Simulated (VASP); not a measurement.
Input of a VASP 6.6.1 run:

File INCAR:

```
ALGO = Normal
EDIFF = 1E-8
ENCUT = 520
GGA = PE
GGA_COMPAT = F
ISIF = 2
ISMEAR = -1
LASPH = T
LCHARG = F
LEFG = T
LREAL = F
LWAVE = F
NBANDS = 11
NELM = 120
PREC = Accurate
SIGMA = 0.05
```

The input KPOINTS:

```
k-points
0
Gamma
  13 13 13
```

File POSCAR:

```
C
1.0
    0.0000000000      1.7496631617      1.7496631617
    1.7496631617      0.0000000000      1.7496631617
    1.7496631617      1.7496631617      0.0000000000
C
2
Direct
    0.0000000000      0.0000000000      0.0000000000
    0.2500000000      0.2500000000      0.2500000000
```

Potentials or basis: VASP PAW PBE potentials, release 64 (C).

Run with:

```bash
$ cat potpaw_PBE.64/C/POTCAR > POTCAR
$ mpirun -np 1 vasp_std > vasp.out
```

(1) Predict the band gap on the k mesh.

(2) Estimate the pressure.

Results:

(1) 4.27 eV (least direct gap 5.75 eV).

(2) 30.6 GPa.

Caveat: the cell stands under pressure; an odd mesh through Γ misses points on the zone boundary, where band edges can lie.

The VASP run behind this (2 atoms in its input) took 10 s of wall time on one MPI rank of Intel Xeon 8481C. The host was shared with other jobs.
